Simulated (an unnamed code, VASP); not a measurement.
One calculation of CdSe, two programs

The input INCAR:

```
PREC = Accurate
ENCUT = 520
EDIFF = 1E-7
ISMEAR = 0
SIGMA = 0.05
LREAL = False
LASPH = True
NELM = 60
ALGO = Normal
ISIF = 2
LWAVE = False
LCHARG = True
GGA = PE
LELF = True
LVHAR = True
NBANDS = 26
```

KPOINTS

```
Automatic mesh
0
Gamma
  12 12 4
```

POSCAR

```
CdSe
1.0
    4.6304186651      0.0000000000      0.0000000000
   -2.3152093326      4.0100601942      0.0000000000
    0.0000000000      0.0000000000      6.0455160950
Cd Se
2 2
Direct
    0.6666666667      0.3333333333      0.0000000000
    0.3333333333      0.6666666667      0.5000000000
    0.6666666667      0.3333333333      0.3750000000
    0.3333333333      0.6666666667      0.8750000000
```

Input for the unnamed code:

```yaml
crystal:
  lattice:
    - [4.6304186651, 0.0, 0.0]
    - [-2.3152093326, 4.0100601942, 0.0]
    - [0.0, 0.0, 6.045516095]
  atoms:
    - { symbol: Cd, position: [0.6666666667, 0.3333333333, 0.0] }
    - { symbol: Cd, position: [0.3333333333, 0.6666666667, 0.5] }
    - { symbol: Se, position: [0.6666666667, 0.3333333333, 0.375] }
    - { symbol: Se, position: [0.3333333333, 0.6666666667, 0.875] }
basis:
  ecutwfc: 420
kpoints:
  mp_grid: { grid: [12, 12, 4] }
hamiltonian:
  xc: pbe
scf:
  occupations: { method: gaussian, width: 0.05 }
output:
  forces: true
  stress: true
  eigenvalues: true
```

Alike in both runs: task single point; functional PBE; k mesh 12 × 12 × 4; occupations gaussian, width 0.05 eV; no spin polarisation.

|  | VASP | unnamed code |
| --- | --- | --- |
| version | VASP 6.6.1 | unnamed code |
| potentials or method | VASP PAW PBE potentials, release 64 (Cd, Se) | scalar-relativistic, plane waves, PAW |
| plane-wave cutoff (eV) | 520 | 420 |
| valence electrons in the cell | 36 | 72 |

```csv
,VASP,unnamed code,unnamed code less VASP
gap on the k mesh at the Fermi level (eV),0.84,0.85,+0.001
least direct gap on the mesh (eV),0.84,0.85,+0.001
pressure (GPa),9.2,8.8,-0.47
"traceless stress, the component that is largest in VASP (GPa)",21.59,21.04,-0.547
rms of the force components (eV/Å),2.289,2.221,-0.0686
```

Atom by atom the forces differ by 0.069 eV/Å (rms over components). VASP's potentials hold 36 valence electrons a cell and the unnamed code's 72, so a difference there can come from the potentials and not from the codes.

Cost of the runs:

|  | unnamed code | VASP |
| --- | --- | --- |
| wall time | 28 s | not given |
| run on | 1 thread | 1 core |
| processor | Arm Neoverse V1 | Intel Xeon Platinum 8375C (Ice Lake) |
| launch command | `dft run input.yaml --threads 1 --pin off --max-ram 2560MiB --backend cpu --events-out ev --progress --plain --runs-dir out` | `mpirun -np 1 vasp_std > vasp.out` |

Each time is that of a single run on a host shared with other jobs, which can slow it. A time includes anything else that the run computed. The unnamed code was a development build.
